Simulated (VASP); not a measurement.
Ga4As3P: single point with PBE

The system is Ga4As3P.

```
P As Ga
1.0
     6.59953    0.00000   -0.00018
     0.00000    4.00945    0.00000
    -0.00019    0.00000    6.93592
P As Ga
1 3 4
Direct
  0.99909 0.00000 0.33247
  0.00132 0.50000 0.83379
  0.49957 0.50000 0.16975
  0.50179 0.00000 0.66406
  0.36369 0.00000 0.33331
  0.37771 0.50000 0.83362
  0.87808 0.50000 0.17408
  0.87873 0.00000 0.65892
```

```
Program                : VASP 6.6.1
Task                   : single point
Functional             : PBE
Potentials or basis    : VASP PAW PBE potentials, release 64 (P, As, Ga_d)
Cutoff                 : 520 eV
k mesh                 : 4 × 6 × 4
Occupations            : fermi-dirac, width 0.02 eV
Spin                   : no spin polarisation
Dipole correction      : no
Further INCAR settings : ALGO = Normal; EDIFF = 1e-06; NBANDS = 46
```

```yaml
Pressure: 0.2 GPa
Largest_force: 0.014 eV/Å
Band_gap_on_the_k_mesh: 0.46 eV
```

Forces on the atoms (eV/Å):
```
P    0.001  0.000  0.002
As   0.001  0.000  0.000
As   0.001  0.000  0.001
As   0.001  0.000  0.000
Ga  -0.014  0.000  0.000
Ga  -0.001  0.000  0.000
Ga   0.007  0.000  0.011
Ga   0.004  0.000 -0.014
```

Levels at points of the mesh, in eV from the valence-band top:
```tsv
k point	band 32	band 33	band 34	band 35	band 36	band 37	band 38	band 39	band 40	band 41
(0.00, 0.00, 0.00)	-1.25	-1.06	-0.22	-0.02	0.00	0.46	0.72	1.34	2.27	3.46
(0.50, 0.00, 0.00)	-1.93	-0.87	-0.81	-0.56	-0.56	1.18	1.33	1.39	1.56	2.84
(0.00, 0.50, 0.00)	-3.66	-2.28	-2.24	-2.17	-2.04	2.73	2.74	3.64	3.66	4.14
(0.50, 0.50, 0.00)	-3.10	-2.15	-1.86	-1.82	-1.77	2.12	2.18	2.33	2.36	4.57
(0.00, 0.00, 0.50)	-1.94	-1.14	-0.93	-0.80	-0.53	1.59	1.82	2.22	2.41	3.95
(0.50, 0.00, 0.50)	-2.24	-1.91	-1.37	-1.35	-1.33	1.79	2.13	2.19	2.21	3.94
(0.00, 0.50, 0.50)	-2.61	-2.38	-2.30	-1.22	-1.15	1.27	1.43	2.22	2.37	3.73
(0.50, 0.50, 0.50)	-2.03	-2.03	-2.00	-1.94	-1.89	1.20	1.28	1.29	1.47	2.79
```

It took 6.1 min on 1 thread of Intel Xeon 8481C, on a shared host, peak memory 0.44 GiB.

Caveat: semilocal functionals underestimate gaps, and a narrow one can read as zero. A k mesh can miss the band edges.
